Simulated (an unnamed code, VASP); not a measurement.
## SbPt in VASP and in the unnamed code

```xyz
2
Lattice="0.0000 2.7729 2.7729 2.7729 0.0000 2.7729 2.7729 2.7729 0.0000" Properties=species:S:1:pos:R:3 pbc="T T T"
Pt    0.0000    0.0000    0.0000
Sb    2.7729    2.7729    2.7729
```

Alike in both runs: functional PBE; k mesh 6 × 6 × 6; occupations methfessel-paxton of order 1, width 0.0709 eV; no spin polarisation.

The unnamed code relaxed the structure, and its values are those at the end. VASP's run is a single point on that final structure, the one shown.

|  | VASP | unnamed code |
| --- | --- | --- |
| version | VASP 6.6.1 | unnamed code |
| potentials or method | VASP PAW PBE potentials, release 64 (Pt, Sb), cutoff 500 eV | PAW plane waves |
| valence electrons in the cell | 15 | 33 |

The unnamed code gave:

```
gap on the k mesh at the Fermi level (eV) : none
pressure (GPa)                            : 0.0
```

**Question.** What did VASP give for the same quantities?

**Answer.** gap on the k mesh at the Fermi level (eV): none; pressure (GPa): -0.3.

A gap of «none» marks a metal or a gap that the smearing closes. VASP's potentials hold 15 valence electrons a cell and the unnamed code's 33, so a difference there can come from the potentials and not from the codes.

Neither program's run includes spin-orbit coupling.

Run times:

|  | VASP | unnamed code |
| --- | --- | --- |
| wall time | not given | 7.1 s |
| run on | 1 core | 1 thread |
| processor | Intel Xeon Platinum 8259CL (Skylake/Cascade Lake) | Arm Neoverse V2 |
| launch command | `mpirun -np 1 vasp_std > vasp.out` | `dft run input.yaml --threads 1 --pin off --max-ram 2560MiB --backend cpu --events-out ev --progress --plain --runs-dir out` |

Each time is that of a single run on a host shared with other jobs, which can slow it. The unnamed code's time covers its whole relaxation, of 6 steps. The unnamed code was a development build.
